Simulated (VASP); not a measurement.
# Zr3TiC4 (Cmmm) in VASP: single point with PBE

Aim: the single point of Zr3TiC4 with PBE.

Everything below comes from runs of VASP 6.6.1. Logs are shortened: lines on timing, memory, paths and dates and some standing lists are left out, and cuts for length are marked.

## Step 1: The cell of the first run

It takes space group Cmmm (No. 65, orthorhombic). The conventional cell has a = 6.538 Å, b = 9.243 Å, c = 3.276 Å, α = 90.00°, β = 90.00°, γ = 90.00°. Within 3.1 Å of Zr (site symmetry mmm) lie 6 C at 2.36 Å. Zr (site symmetry 2/m) has 6 C at 2.31 Å within 3.1 Å. Ti (site symmetry mmm) has 6 C at 2.27 Å within 3.0 Å. C (site symmetry m2m) has 1 Ti at 2.27 Å and 5 Zr at 2.31 to 2.36 Å within 3.0 Å. Within 3.0 Å of C (site symmetry 2mm) lie 2 Ti at 2.27 Å and 4 Zr at 2.31 to 2.36 Å.

## Step 2: Single point, PBE, collinear spin

File INCAR:

```
ALGO = Normal
EDIFF = 1E-7
ENCUT = 520
GGA = PE
ISIF = 2
ISMEAR = 0
ISPIN = 2
LASPH = True
LCHARG = False
LMAXMIX = 4
LORBIT = 11
LREAL = False
LWAVE = False
MAGMOM = 1 1 1 1 0 0 0 0
NBANDS = 46
NELM = 150
PREC = Accurate
SIGMA = 0.1
```

File KPOINTS:

```
k-points
0
Gamma
  4 4 6
```

File POSCAR:

```
Zr3TiC4
1.0
    3.2688529000     -4.6215219000      0.0000000000
    3.2688529000      4.6215219000      0.0000000000
    0.0000000000      0.0000000000      3.2755689000
Zr Ti C
3 1 4
Direct
    0.0000000000      0.0000000000      0.0000000000
    0.0000000000      0.5000000000      0.5000000000
    0.5000000000      0.0000000000      0.5000000000
    0.5000000000      0.5000000000      0.0000000000
    0.2548180000      0.7451820000      0.0000000000
    0.7451820000      0.2548180000      0.0000000000
    0.2596580000      0.2596580000      0.5000000000
    0.7403420000      0.7403420000      0.5000000000
```

Potentials or basis: VASP PAW PBE potentials, release 64 (Zr_sv, Ti_sv, C).

Started as:

```sh
> cat potpaw_PBE.64/Zr_sv/POTCAR potpaw_PBE.64/Ti_sv/POTCAR potpaw_PBE.64/C/POTCAR > POTCAR
> mpirun -np 1 vasp_std > vasp.out
```

OUTCAR:

```text
EDIFF = 1E-7
   ENCUT = 520
   GGA = PE
   ISIF = 2
   ISMEAR = 0
   ISPIN = 2
   LASPH = True
   LORBIT = 11
   LREAL = False
   NELM = 150
   PREC = Accurate

 ion  position               nearest neighbor table
   1  0.000  0.000  0.000-   5 2.36   6 2.36   7 2.36   8 2.36   7 2.36   8 2.36   4 3.27   4 3.27
                             3 3.27   3 3.27   2 3.27   2 3.27   2 3.27   3 3.27   3 3.27   2 3.27
   2  0.000  0.500  0.500-   7 2.31   8 2.31   5 2.31   6 2.31   5 2.31   6 2.31   3 3.27   3 3.27
                             4 3.27   1 3.27   4 3.27   1 3.27   1 3.27   4 3.27   4 3.27   1 3.27
   3  0.500  0.000  0.500-   7 2.31   8 2.31   5 2.31   6 2.31   5 2.31   6 2.31   2 3.27   2 3.27
                             4 3.27   1 3.27   4 3.27   4 3.27   4 3.27   1 3.27   1 3.27   1 3.27
   4  0.500  0.500  0.000-   5 2.27   6 2.27   7 2.27   8 2.27   7 2.27   8 2.27   1 3.27   1 3.27
                             3 3.27   2 3.27   3 3.27   3 3.27   3 3.27   2 3.27   2 3.27   2 3.27
   5  0.255  0.745  0.000-   4 2.27   3 2.31   2 2.31   2 2.31   3 2.31   1 2.36
   6  0.745  0.255  0.000-   4 2.27   3 2.31   2 2.31   2 2.31   3 2.31   1 2.36
   7  0.260  0.260  0.500-   4 2.27   4 2.27   2 2.31   3 2.31   1 2.36   1 2.36
   8  0.740  0.740  0.500-   4 2.27   4 2.27   2 2.31   3 2.31   1 2.36   1 2.36

  LATTYP: Found a base centered orthorhombic cell.
 ALAT       =     6.5377058000
 B/A-ratio  =     1.4138054056
 C/A-ratio  =     0.5010272717

  Lattice vectors:

 A1 = (   3.2688529000,  -4.6215219000,   0.0000000000)
 A2 = (   3.2688529000,   4.6215219000,   0.0000000000)
 A3 = (   0.0000000000,   0.0000000000,   3.2755689000)

Analysis of symmetry for initial positions (statically):
=====================================================================
 Subroutine PRICEL returns:
 Original cell was already a primitive cell.

 Routine SETGRP: Setting up the symmetry group for a
 base centered orthorhombic supercell.

 Subroutine GETGRP returns: Found  8 space group operations
 (whereof  8 operations were pure point group operations)
 out of a pool of  8 trial point group operations.

The static configuration has the point symmetry D_2h.

Analysis of symmetry for dynamics (positions and initial velocities):
=====================================================================
 Subroutine PRICEL returns:
 Original cell was already a primitive cell.

 Routine SETGRP: Setting up the symmetry group for a
 base centered orthorhombic supercell.

 Subroutine GETGRP returns: Found  8 space group operations
 (whereof  8 operations were pure point group operations)
 out of a pool of  8 trial point group operations.

The dynamic configuration has the point symmetry D_2h.

Analysis of structural, dynamic, and magnetic symmetry:
=====================================================================
 Subroutine PRICEL returns:
 Original cell was already a primitive cell.

 Routine SETGRP: Setting up the symmetry group for a
 base centered orthorhombic supercell.

 Subroutine GETGRP returns: Found  8 space group operations
 (whereof  8 operations were pure point group operations)
 out of a pool of  8 trial point group operations.

The overall configuration has the point symmetry D_2h.

 Subroutine INISYM returns: Found  8 space group operations
 (whereof  8 operations are pure point group operations),
 and found     1 'primitive' translations

----------------------------------------------------------------------------------------

                                     Primitive cell

  volume of cell :      98.9685

  direct lattice vectors                    reciprocal lattice vectors
     3.268852900 -4.621521900  0.000000000     0.152958856 -0.108189469  0.000000000
     3.268852900  4.621521900  0.000000000     0.152958856  0.108189469  0.000000000
     0.000000000  0.000000000  3.275568900     0.000000000  0.000000000  0.305290479

  length of vectors
     5.660729984  5.660729984  3.275568900     0.187353604  0.187353604  0.305290479

  position of ions in fractional coordinates (direct lattice)
     0.000000000  0.000000000  0.000000000
     1.000000000  0.500000000  0.500000000
     0.500000000  1.000000000  0.500000000
     0.500000000  0.500000000  0.000000000
     0.254818000  0.745182000  0.000000000
     0.745182000  0.254818000  0.000000000
     0.259658000  0.259658000  0.500000000
     0.740342000  0.740342000  0.500000000

  ion indices of the primitive-cell ions
   primitive index   ion index
                 1           1
                 2           2
                 3           3
                 4           4
                 5           5
                 6           6
                 7           7
                 8           8

----------------------------------------------------------------------------------------

 KPOINTS: k-points

Automatic generation of k-mesh.
 Grid dimensions read from file:
 generate k-points for:    4    4    6

 Generating k-lattice:

  Cartesian coordinates                     Fractional coordinates (reciprocal lattice)
     0.038239714 -0.027047367  0.000000000     0.250000000 -0.000000000  0.000000000
     0.038239714  0.027047367  0.000000000    -0.000000000  0.250000000  0.000000000
     0.000000000  0.000000000  0.050881747     0.000000000  0.000000000  0.166666667

  Length of vectors
     0.046838401  0.046838401  0.050881747

  Shift w.r.t. Gamma in fractional coordinates (k-lattice)
     0.000000000  0.000000000  0.000000000

 Subroutine IBZKPT returns following result:
 ===========================================

 Found     28 irreducible k-points:

 Following reciprocal coordinates:
            Coordinates               Weight
  0.000000  0.000000  0.000000      1.000000
  0.250000  0.000000  0.000000      4.000000
  0.500000  0.000000  0.000000      2.000000
  0.250000  0.250000  0.000000      2.000000
  0.500000  0.250000  0.000000      4.000000
 -0.250000  0.250000  0.000000      2.000000
[... 16 lines left out ...]
  0.250000  0.000000  0.500000      4.000000
  0.500000  0.000000  0.500000      2.000000
 [... further k-points ...]
   k-points           NKPTS =     28   k-points in BZ     NKDIM =     28   number of bands    NBANDS=     46
   number of dos      NEDOS =    301   number of ions     NIONS =      8
   total plane-waves  NPLWV =  42336
   dimension x,y,z NGX =    42 NGY =   42 NGZ =   24
   dimension x,y,z NGXF=    84 NGYF=   84 NGZF=   48
   ions per type =               3   1   4
   NGX,Y,Z   is equivalent  to a cutoff of  12.33, 12.33, 12.18 a.u.
   NGXF,Y,Z  is equivalent  to a cutoff of  24.67, 24.67, 24.36 a.u.
 SYSTEM =  unknown system
   PREC   = accura    normal or accurate (medium, high low for compatibility)
   ISTART =      0    job   : 0-new  1-cont  2-samecut
   ICHARG =      2    charge: 1-file 2-atom 10-const
   ISPIN  =      2    spin polarized calculation?
   LNONCOLLINEAR =      F non collinear calculations
   LSORBIT =      F    spin-orbit coupling
   LASPH  =      T    aspherical Exc in radial PAW
   ENCUT  =  520.0 eV  38.22 Ry    6.18 a.u.  10.53 10.53  6.09*2*pi/ulx,y,z
   NELM   =    150;   NELMIN=  2; NELMDL= -5     # of ELM steps
   EDIFF  = 0.1E-06   stopping-criterion for ELM
   LREAL  =      F    real-space projection
   EDIFFG = 0.1E-05   stopping-criterion for IOM
   NSW    =      0    number of steps for IOM
   IBRION =     -1    ionic relax: 0-MD 1-quasi-New 2-CG
   NFREE  =      0    steps in history (QN), initial steepest desc. (CG)
   ISIF   =      2    stress and relaxation
   ISYM   =      2    0-nonsym 1-usesym 2-fastsym
   POTIM  = 0.5000    time-step for ionic-motion
   TEBEG  =    0.0;   TEEND  =   0.0 temperature during run
   PSTRESS=    0.0 pullay stress
   NELECT =      64.0000    total number of electrons
   NUPDOWN=      -1.0000    fix difference up-down
   EMIN   =  10.00;   EMAX   =-10.00  energy-range for DOS
   EFERMI =   0.00;   METHOD = LEGACY
   ISMEAR =     0;   SIGMA  =   0.10  broadening in eV -4-tet -1-fermi 0-gaus
   EFERMI_NEDOS =   21; number of points for ismear=-14 and -15
   IALGO  =     38    algorithm
   IMIX   =      4    mixing-type and parameters
     AMIX     =   0.40;   BMIX     =  1.00
     AMIX_MAG =   1.60;   BMIX_MAG =  1.00
  volume/ion in A,a.u.               =      12.37        83.48
  Fermi-wavevector in a.u.,A,eV,Ry     =   1.415693  2.675272 27.268619  2.004187
  Thomas-Fermi vector in A             =   2.537105
   LORBIT       =     11    0 simple, 1 ext, 2 COOP (PROOUT), +10 PAW based schemes
   GGA     = PE    functional components
   LHFCALC =     F    Hartree Fock is set to
   AEXX    =    0.0000 exact exchange contribution
   IVDW    =     0    specifies the selected vdW correction
   LEPSILON=     F    determine dielectric tensor
   LRPA    =     F    only Hartree local field effects (RPA)
 spin polarized calculation
 Gauss-broadening in eV      SIGMA  =   0.10
  energy-cutoff  :      520.00
  volume of cell :       98.97
 maximum number of plane-waves:      2708
   NGX = 21   NGY = 21   NGZ = 13

 number of electron      64.0000009 magnetization      -0.0002053

 number of electron      64.0000009 magnetization       0.0000387

 Free energy of the ion-electron system (eV)
  ---------------------------------------------------
  ext. energy  EPLUGINS =         0.00000000
  ---------------------------------------------------
  free energy    TOTEN  =       -76.69034892 eV

  energy without entropy =      -76.68404803  energy(sigma->0) =      -76.68719848

 E-fermi :   9.4529     XC(G=0): -12.2129

 val. band max:        9.4410241248   @ k =  -0.2500   0.2500   0.0000
 cond. band min:       9.4614056705   @ k =   0.0000   0.0000   0.0000
 fundamental gap:      0.0203815456
 Fermi energy:         9.4528841241

 spin component 1

 k-point     1 :       0.0000    0.0000    0.0000
  band No.  band energies     occupation
      1     -47.3952      1.00000
      2     -38.6233      1.00000
      3     -38.3995      1.00000
      4     -38.3734      1.00000
      5     -23.6485      1.00000
      6     -23.6256      1.00000
[... 36 lines left out ...]
     43      14.2931      0.00000
     44      14.5725      0.00000
[... 1040 lines left out ...]
      4     -38.3538      1.00000
      5     -23.7016      1.00000
      6     -23.6260      1.00000
[... 36 lines left out ...]
     43      14.9013      0.00000
     44      14.9644      0.00000

 [... further k-points ...]

 spin component 2

 k-point     1 :       0.0000    0.0000    0.0000
  band No.  band energies     occupation
      1     -47.3952      1.00000
      2     -38.6233      1.00000
      3     -38.3995      1.00000
      4     -38.3734      1.00000
      5     -23.6485      1.00000
      6     -23.6256      1.00000
[... 36 lines left out ...]
     43      14.2931      0.00000
     44      14.5725      0.00000
[... 1040 lines left out ...]
      4     -38.3537      1.00000
      5     -23.7016      1.00000
      6     -23.6260      1.00000
[... 36 lines left out ...]
     43      14.9013      0.00000
     44      14.9644      0.00000

 [... further k-points ...]

 [bands above 44 left out]

------------------------ aborting loop because EDIFF is reached ----------------------------------------

  FORCE on cell =-STRESS in cart. coord.  units (eV):
  Direction    XX          YY          ZZ          XY          YZ          ZX
  --------------------------------------------------------------------------------------
  -------------------------------------------------------------------------------------
  Total        0.1520743     -0.1137689      0.2804111     -0.0000000      0.0000000      0.0000000
  in kB        2.4618943     -1.8417772      4.5395073     -0.0000000      0.0000000      0.0000000
  external PRESSURE =       1.7198748 kB  Pullay stress =       0.0000000 kB

 VOLUME and BASIS-vectors are now :
 -----------------------------------------------------------------------------
  energy-cutoff  :      520.00
  volume of cell :       98.97
      direct lattice vectors                 reciprocal lattice vectors
     3.268852900 -4.621521900  0.000000000     0.152958856 -0.108189469  0.000000000
     3.268852900  4.621521900  0.000000000     0.152958856  0.108189469  0.000000000
     0.000000000  0.000000000  3.275568900     0.000000000  0.000000000  0.305290479

 POSITION                                       TOTAL-FORCE (eV/Angst)
 -----------------------------------------------------------------------------------
      0.00000      0.00000      0.00000         0.000000     -0.000000     -0.000000
      1.63443      2.31076      1.63778         0.000000     -0.000000     -0.000000
      1.63443     -2.31076      1.63778         0.000000     -0.000000     -0.000000
      3.26885      0.00000      0.00000        -0.000000     -0.000000     -0.000000
      3.26885      2.26623      0.00000         0.000000     -0.011316      0.000000
      3.26885     -2.26623      0.00000         0.000000      0.011316     -0.000000
      1.69757      0.00000      1.63778        -0.009943     -0.000000      0.000000
      4.84014      0.00000      1.63778         0.009943     -0.000000     -0.000000
 -----------------------------------------------------------------------------------
    total drift:                               -0.000000     -0.000000      0.000000

  FREE ENERGIE OF THE ION-ELECTRON SYSTEM (eV)
  ---------------------------------------------------
  free  energy   TOTEN  =       -76.6903489249 eV

  energy  without entropy=      -76.6840480285  energy(sigma->0) =      -76.68719848

 total charge

# of ion       s       p       d       tot
------------------------------------------
    1        2.174   6.041   1.640   9.855
    2        2.183   6.051   1.675   9.909
    3        2.183   6.051   1.675   9.909
    4        2.174   6.190   1.830  10.193
    5        0.890   1.484   0.000   2.374
    6        0.890   1.484   0.000   2.374
    7        0.887   1.464   0.000   2.351
    8        0.887   1.464   0.000   2.351
--------------------------------------------------
tot         12.267  30.230   6.820  49.317

 magnetization (x)

# of ion       s       p       d       tot
------------------------------------------
    1       -0.000   0.000   0.000  -0.000
    2       -0.000   0.000   0.000   0.000
    3       -0.000   0.000   0.000   0.000
    4        0.000   0.000  -0.000  -0.000
    5       -0.000  -0.000   0.000  -0.000
    6       -0.000  -0.000   0.000  -0.000
    7        0.000  -0.000   0.000  -0.000
    8        0.000  -0.000   0.000  -0.000
--------------------------------------------------
tot         -0.000  -0.000   0.000  -0.000
```

Run time: 2.5 min. Hardware: 1 thread of Intel Xeon 6975P-C (Granite Rapids), shared host; peak memory 0.35 GiB.

What came out:

```yaml
Free_energy: -76.6903 eV
Pressure: 0.2 GPa
Largest_force: 0.011 eV/Å
Band_gap_on_the_k_mesh: zero (filled and empty bands overlap)
Net_moment: 0.00 μB per cell
Valence_electrons_inside_the_program's_atomic_spheres: Zr 9.86, 9.91 (each value once); Ti 10.19; C 2.37, 2.35 (each value once)
```

Forces on the atoms (eV/Å):
```
Zr   0.000  0.000  0.000
Zr   0.000  0.000  0.000
Zr   0.000  0.000  0.000
Ti   0.000  0.000  0.000
C    0.000 -0.011  0.000
C    0.000  0.011  0.000
C   -0.010  0.000  0.000
C    0.010  0.000  0.000
```

Levels at points of the mesh, in eV from the Fermi level:
Spin up:
| k point | band 28 | band 29 | band 30 | band 31 | band 32 | band 33 | band 34 | band 35 | band 36 | band 37 |
| --- | --- | --- | --- | --- | --- | --- | --- | --- | --- | --- |
| (0.00, 0.00, 0.00) | -1.69 | 0.01 | 0.05 | 0.91 | 0.94 | 0.96 | 1.09 | 1.11 | 1.11 | 2.20 |
| (0.50, 0.00, 0.00) | -1.77 | -1.74 | -1.70 | -1.65 | -1.64 | 1.31 | 1.67 | 1.79 | 1.98 | 2.55 |
| (0.50, 0.50, 0.00) | -2.02 | -0.61 | -0.54 | -0.44 | -0.39 | -0.33 | -0.31 | 2.14 | 2.50 | 3.18 |
| (0.00, 0.00, 0.50) | -2.50 | -2.37 | -2.17 | -2.16 | -2.02 | 2.03 | 2.67 | 2.67 | 3.27 | 3.40 |
| (0.50, 0.00, 0.50) | -2.18 | -1.78 | -1.73 | -1.70 | -1.67 | 1.26 | 1.54 | 1.61 | 1.71 | 2.67 |
| (0.50, 0.50, 0.50) | -2.33 | -1.69 | -1.67 | -0.20 | 0.08 | 0.08 | 0.29 | 2.60 | 2.97 | 3.32 |
Spin down:
```
           k point  band 28  band 29  band 30  band 31  band 32  band 33  band 34  band 35  band 36  band 37
(0.00, 0.00, 0.00)    -1.69     0.01     0.05     0.91     0.94     0.96     1.09     1.11     1.11     2.20
(0.50, 0.00, 0.00)    -1.77    -1.74    -1.70    -1.65    -1.64     1.31     1.67     1.79     1.98     2.55
(0.50, 0.50, 0.00)    -2.02    -0.61    -0.54    -0.44    -0.39    -0.33    -0.31     2.14     2.50     3.18
(0.00, 0.00, 0.50)    -2.50    -2.37    -2.17    -2.16    -2.02     2.03     2.67     2.67     3.27     3.40
(0.50, 0.00, 0.50)    -2.18    -1.78    -1.73    -1.70    -1.67     1.26     1.54     1.61     1.71     2.67
(0.50, 0.50, 0.50)    -2.33    -1.69    -1.67    -0.20     0.08     0.08     0.29     2.60     2.97     3.32
```

The gap in the log of VASP goes by the Fermi energy; the results here count the filled bands.